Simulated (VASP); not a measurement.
# S (R-3m) in VASP: a series of runs, part 2 of 2

VASP 6.6.1. The steps go on from the part before.

### Step 3. Single point, PBEsol

This run uses another cell than the first one, of 8.82 Å³/atom.

INCAR

```
ALGO = Normal ; EDIFF = 1E-6
ENCUT = 500 ; GGA = PS
GGA_COMPAT = False ; ISIF = 2
ISMEAR = 0 ; LASPH = True
LCHARG = False ; LREAL = False
LWAVE = False ; NBANDS = 9
NELM = 120 ; PREC = Accurate
SIGMA = 0.1
```

KPOINTS

```
k-points
0
Gamma
  12 12 12
```

POSCAR

```
S
1.0
    1.6879918300      0.9745625374      0.8936210859
   -1.6879918300      0.9745625374      0.8936210859
    0.0000000000     -1.9491250748      0.8936210859
S
1
Direct
    0.0000000000      0.0000000000      0.0000000000
```

Potentials or basis: VASP PAW PBE potentials, release 64 (S).

Started as:

```
$ cat potpaw_PBE.64/S/POTCAR > POTCAR
$ mpirun -np 1 vasp_std > vasp.out
```

OUTCAR:

```text
EDIFF = 1E-6
   ENCUT = 500
   GGA = PS
   ISIF = 2
   ISMEAR = 0
   LASPH = True
   LREAL = False
   NELM = 120
   PREC = Accurate

 ion  position               nearest neighbor table
   1  0.000  0.000  0.000-

  LATTYP: Found a trigonal (rhomboedric) cell.
 ALAT       =     2.1442124901
 COS(alpha) =    -0.2394671851

  Lattice vectors:

 A1 = (   1.6879918300,   0.9745625374,   0.8936210859)
 A2 = (  -1.6879918300,   0.9745625374,   0.8936210859)
 A3 = (   0.0000000000,  -1.9491250748,   0.8936210859)

Analysis of symmetry for initial positions (statically):
=====================================================================
 Subroutine PRICEL returns:
 Original cell was already a primitive cell.

 Routine SETGRP: Setting up the symmetry group for a
 trigonal (rhombohedral) supercell.

 Subroutine GETGRP returns: Found 12 space group operations
 (whereof 12 operations were pure point group operations)
 out of a pool of 12 trial point group operations.

The static configuration has the point symmetry D_3d.

Analysis of symmetry for dynamics (positions and initial velocities):
=====================================================================
 Subroutine PRICEL returns:
 Original cell was already a primitive cell.

[... 155 lines left out ...]
 val. band max:       18.7871113047   @ k =  -0.3333   0.4167   0.2500
 cond. band min:      18.7910767359   @ k =  -0.2500   0.1667   0.1667
 fundamental gap:      0.0039654312
 Fermi energy:        18.7894810301

 k-point     1 :       0.0000    0.0000    0.0000
  band No.  band energies     occupation
      1      -6.5647      2.00000
      2      22.8695      0.00000
      3      26.0180      0.00000
      4      26.0180      0.00000
      5      26.9738      0.00000
      6      26.9738      0.00000
      7      34.5107      0.00000
      8      40.6760      0.00000
      9      40.6760      0.00000
[... 265 lines left out ...]
 k-point    24 :      -0.4167    0.1667   -0.0000
  band No.  band energies     occupation
      1      -1.0545      2.00000
      2       8.5042      2.00000
      3      18.3548      2.00000
      4      24.5350      0.00000
      5      28.4396      0.00000
      6      31.3897      0.00000
      7      36.6055      0.00000
      8      38.4143      0.00000
      9      42.9572      0.00000

 [... further k-points ...]
[... 5 lines left out ...]
  --------------------------------------------------------------------------------------
  -------------------------------------------------------------------------------------
  Total        8.2765643      8.2765643      8.1863275      0.0000000     -0.0000000      0.0000000
  in kB     1503.4049156   1503.4049155   1487.0137521      0.0000000     -0.0000000      0.0000000
  external PRESSURE =    1497.9411944 kB  Pullay stress =       0.0000000 kB

 VOLUME and BASIS-vectors are now :
 -----------------------------------------------------------------------------
  energy-cutoff  :      500.00
  volume of cell :        8.82
      direct lattice vectors                 reciprocal lattice vectors
     1.687991830  0.974562537  0.893621086     0.296209964  0.171016903  0.373014176
    -1.687991830  0.974562537  0.893621086    -0.296209964  0.171016903  0.373014176
     0.000000000 -1.949125075  0.893621086     0.000000000 -0.342033805  0.373014176

 POSITION                                       TOTAL-FORCE (eV/Angst)
 -----------------------------------------------------------------------------------
      0.00000      0.00000      0.00000         0.000000     -0.000000      0.000000
 -----------------------------------------------------------------------------------
    total drift:                               -0.000000      0.000000     -0.000000

  FREE ENERGIE OF THE ION-ELECTRON SYSTEM (eV)
  ---------------------------------------------------
  free  energy   TOTEN  =        -1.8570797861 eV

  energy  without entropy=       -1.8557071282  energy(sigma->0) =       -1.85639346
```

It took 6 s on 1 thread of Intel Xeon (Emerald Rapids), shared host; peak memory 0.12 GiB.

Results:

```yaml
Free_energy: -1.8571 eV
Pressure: 149.8 GPa
Band_gap_on_the_k_mesh: zero (bands 3 and 4 overlap by 13.85 eV)
```

Caveat: the cell stands under pressure; the PAW data sets were made with another functional, which shifts forces and pressure a little.

### Step 4. Relaxation of cell and atoms, PBEsol, target pressure 160 GPa, at which the enthalpy is minimised

INCAR

```
PREC     = Accurate       # precision mode
ENCUT    = 500            # plane-wave cutoff, eV
EDIFF    = 1E-7           # SCF threshold, eV
ISMEAR   = 0              # smearing method
SIGMA    = 0.1            # smearing width, eV
LREAL    = False          # projectors in reciprocal space
LASPH    = True           # aspherical terms in the spheres
NELM     = 120            # most SCF steps
ALGO     = Normal         # electronic algorithm
ISIF     = 3              # what is computed and relaxed
LWAVE    = False          # write WAVECAR
LCHARG   = False          # write CHGCAR
GGA      = PS             # functional
IBRION   = 2              # ionic algorithm
NSW      = 80             # ionic steps
EDIFFG   = -0.05          # ionic threshold
PSTRESS  = 1600.0       
GGA_COMPAT= False        
NELMIN   = 4
```

KPOINTS

```
Automatic mesh
0
Gamma
  9 9 9
```

POSCAR

```
S
1.0
    1.6787059543      0.9692013346      0.8857958256
   -1.6787059543      0.9692013346      0.8857958256
    0.0000000000     -1.9384026692      0.8857958257
S
1
Direct
    0.0000000000      0.0000000000      0.0000000000
```

Started as:

```
$ cat potpaw_PBE.64/S/POTCAR > POTCAR
$ mpirun -np 1 vasp_std > vasp.out
```

It took 11 s on 1 thread of Intel Xeon (Emerald Rapids), shared host; peak memory 0.11 GiB.

The run converged. Its results:

| Item | Value |
| --- | --- |
| Free energy | -1.6358 eV |
| Relaxed volume | 8.60 Å³/atom |
| Relaxed cell | a = 2.136 Å, b = 2.136 Å, c = 2.136 Å, α = 104.53°, β = 104.53°, γ = 104.53° |
| Space group after relaxing (to 0.1 Å) | R-3m (No. 166) |
| Energy change on relaxing (the run minimises the enthalpy) | +38.0 meV/atom |
| Ionic steps | 5 |
| Pressure after relaxing | 160.0 GPa |
| Band gap on the k mesh | zero (bands 3 and 4 overlap by 14.12 eV) |

The path:
| step | energy change (eV) | largest force (eV/Å) | pressure (GPa) | volume (Å³) |
| --- | --- | --- | --- | --- |
| 1 | 0.0000 | 0.0000 | 158.45 | 8.65 |
| 2 | 0.1148 | 0.0000 | 162.96 | 8.53 |
| 3 | 0.0316 | 0.0000 | 159.65 | 8.61 |
| 4 | 0.0488 | 0.0000 | 160.48 | 8.59 |
| 5 | 0.0380 | 0.0000 | 159.96 | 8.60 |

Final structure:
```
CELL_PARAMETERS angstrom
1.68897 0.97513 0.87025
-1.68897 0.97513 0.87025
0.00000 -1.95026 0.87025
ATOMIC_POSITIONS crystal
S 0.00000 0.00000 0.00000
```

Levels at points of the mesh, in eV from the Fermi level:
| k point | band 1 | band 2 | band 3 | band 4 | band 5 | band 6 | band 7 |
| --- | --- | --- | --- | --- | --- | --- | --- |
| (0.00, 0.00, 0.00) | -25.69 | 4.55 | 7.77 | 7.77 | 8.63 | 8.63 | 15.67 |

Caveat: the cell is relaxed towards a set pressure, so the run minimises the enthalpy, not the energy; the PAW data sets were made with another functional, which shifts forces and pressure a little.

### Step 5. Overview

| task | cell | k mesh | smearing | gap on the mesh (eV) | pressure (GPa) |
| --- | --- | --- | --- | --- | --- |
| single point | a = 2.132 Å, angles 104.1°, 1 atom | 21 × 21 × 21 | fermi-dirac 0.1 eV | none | 159.9 |
| single point | a = 2.144 Å, angles 103.9°, 1 atom | 12 × 12 × 12 | gaussian 0.1 eV | none | 149.8 |
| relaxation of cell and atoms | relaxed to 160 GPa from a = 2.131 Å, angles 103.9°, 1 atom | 9 × 9 × 9 | gaussian 0.1 eV | none | 160.0 |

Alike in all rows: level PBEsol; potentials or basis VASP PAW PBE potentials, release 64 (S); no spin polarisation; cutoff (eV) 500.

Caveats: the PAW data sets were made with another functional, which shifts forces and pressure a little; the cell stands under pressure (at least some runs); the cell is relaxed towards a set pressure, so the run minimises the enthalpy, not the energy (at least some runs).

Absolute energies hang on the potentials; compare differences alone.

The gap in the log of VASP goes by the Fermi energy; the results here count the filled bands.